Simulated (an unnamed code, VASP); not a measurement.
# One calculation of Be3AgRh4, two programs

File INCAR:

```
SYSTEM = Be3AgRh4
  ALGO = Fast
  EDIFF = 1E-6
  EDIFFG = -0.001
  ENCUT = 600
  GGA = PE
  IBRION = 2
  ISIF = 3
  ISMEAR = 0
  LASPH = .TRUE.
  LCHARG = .FALSE.
  LREAL = .FALSE.
  LWAVE = .FALSE.
  NELM = 60
  NSW = 80
  PREC = Accurate
  SIGMA = 0.1
```

Contents of KPOINTS:

```
k-points
0
G
  12 12 2
  0 0 0
```

POSCAR

```
Be3AgRh4
1.0
    2.7535852522      0.0000000000      0.0000000000
   -1.3767926261      2.3846747799      0.0000000000
    0.0000000000      0.0000000000     15.1339096399
Be Ag Rh
3 1 4
Direct
    0.6666666667      0.3333333333      0.5000000000
    0.3333333333      0.6666666667      0.2712621071
    0.3333333333      0.6666666667      0.7287378929
    0.6666666667      0.3333333333      0.0000000000
    0.0000000000      0.0000000000      0.1609945485
    0.0000000000      0.0000000000      0.6135986194
    0.0000000000      0.0000000000      0.3864013806
    0.0000000000      0.0000000000      0.8390054515
```

Input for the unnamed code:

```yaml
crystal:
  lattice:
    - [2.7535852522, 0.0, 0.0]
    - [-1.3767926261, 2.3846747799, 0.0]
    - [0.0, 0.0, 15.1339096399]
  atoms:
    - { symbol: Be, position: [0.6666666667, 0.3333333333, 0.5] }
    - { symbol: Be, position: [0.3333333333, 0.6666666667, 0.2712621071] }
    - { symbol: Be, position: [0.3333333333, 0.6666666667, 0.7287378929] }
    - { symbol: Ag, position: [0.6666666667, 0.3333333333, 0.0] }
    - { symbol: Rh, position: [0.0, 0.0, 0.1609945485] }
    - { symbol: Rh, position: [0.0, 0.0, 0.6135986194] }
    - { symbol: Rh, position: [0.0, 0.0, 0.3864013806] }
    - { symbol: Rh, position: [0.0, 0.0, 0.8390054515] }
basis:
  ecutwfc: 420
kpoints:
  mp_grid: { grid: [12, 12, 2] }
hamiltonian:
  xc: pbe
scf:
  occupations: { method: gaussian, width: 0.1 }
output:
  forces: true
  stress: true
  eigenvalues: true
relax:
  adjacent_minimum: "off"
  f_tol: 0.001
  max_steps: 60
  cell: { stress_tol: 0.01 }
```

Alike in both runs: task relaxation of cell and atoms; functional PBE; k mesh 12 × 12 × 2; occupations gaussian, width 0.1 eV; no spin polarisation.

|  | VASP | unnamed code |
| --- | --- | --- |
| version | VASP 6.6.1 | unnamed code |
| potentials or method | VASP PAW PBE potentials, release 64 (Be, Ag, Rh_pv) | scalar-relativistic, plane waves, PAW |
| plane-wave cutoff (eV) | 600 | 420 |
| valence electrons in the cell | 77 | 93 |

```csv
,VASP,unnamed code,unnamed code less VASP
"gap on the k mesh at the Fermi level, each at its own relaxed structure (eV)",none,none,-
relaxed volume (Å³/atom),12.42,12.42,+0.003
relaxed length of the cell vector where the two differ most in proportion (Å),2.753,2.753,+0.0004
```

A gap of «none» marks a metal or a gap that the smearing closes. VASP's potentials hold 77 valence electrons a cell and the unnamed code's 93, so a difference there can come from the potentials and not from the codes.

How long it took:

|  | unnamed code | VASP |
| --- | --- | --- |
| wall time | 36 s | not given |
| run on | 3 threads | 1 core |
| processor | Intel Xeon Platinum 8488C (Sapphire Rapids) | AMD EPYC 7R13 (Zen 3) |
| launch command | `dft run input.yaml --threads 3 --pin off --max-ram 7680MiB --backend cpu --events-out ev --progress --plain --runs-dir out` | `mpirun -np 1 vasp_std > vasp.out` |

Each run was timed once on a shared host, so it is rough. The unnamed code's time covers its whole relaxation, of 6 steps. The unnamed code was a development build. These times show the scale of the cost.
